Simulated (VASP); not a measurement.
Runs of VASP 6.6.1 on Al. The cells are those of the table. 

```csv
cell,gap on the mesh (eV),pressure (GPa),largest force (eV/Å)
"a = 2.802, b = 2.802, c = 9.286 Å, angles 80.7, 90.0, 109.5°, 4 atoms",none,(b),0.97
"a = 2.802, b = 2.802, c = 9.188 Å, angles 84.8, 91.7, 109.5°, 4 atoms",none,(a),0.37
"a = 2.802, b = 2.802, c = 9.167 Å, angles 86.5, 91.2, 109.5°, 4 atoms",none,0.3,0.30
"a = 2.802, b = 2.802, c = 9.212 Å, angles 84.2, 88.8, 109.5°, 4 atoms",none,2.3,1.40
"a = 2.802, b = 2.802, c = 9.218 Å, angles 83.0, 92.3, 109.5°, 4 atoms",none,0.8,0.40
"a = 2.802, b = 2.802, c = 9.245 Å, angles 82.5, 89.4, 109.5°, 4 atoms",none,2.1,1.29
"a = 2.802, b = 2.802, c = 9.222 Å, angles 84.8, 87.1, 109.5°, 4 atoms",none,3.3,2.00
```

Alike in all rows: task single point; level PBE; potentials or basis VASP PAW PBE potentials, release 64 (Al); no spin polarisation; k mesh 16 × 16 × 5; cutoff (eV) 520; smearing gaussian 0.15 eV.

Q: Estimate the missing entries.

A: (a) 0.5; (b) 1.6.

Caveats: forces of over 1 eV/Å act on the atoms, so gaps and moduli don't describe the material at rest (at least some runs); the stress differs along the axes, from -1 to 5 GPa (at least some runs); the stress differs along the axes, from -0 to 6 GPa (at least some runs); the stress differs along the axes, from -1 to 6 GPa (at least some runs); the stress differs along the axes, from 0 to 7 GPa (at least some runs).

A gap of «none» marks levels without a gap at the run's occupations.

Cost: 7 timed runs behind this (PBE single point; inputs of 4 atoms) took 3 to 13 min of wall time each (median 5.9 min), on one MPI rank of various Intel Xeon processors. Launch command: `mpirun -np 1 vasp_std > vasp.out`. The hosts were shared with other jobs, which can slow a run.
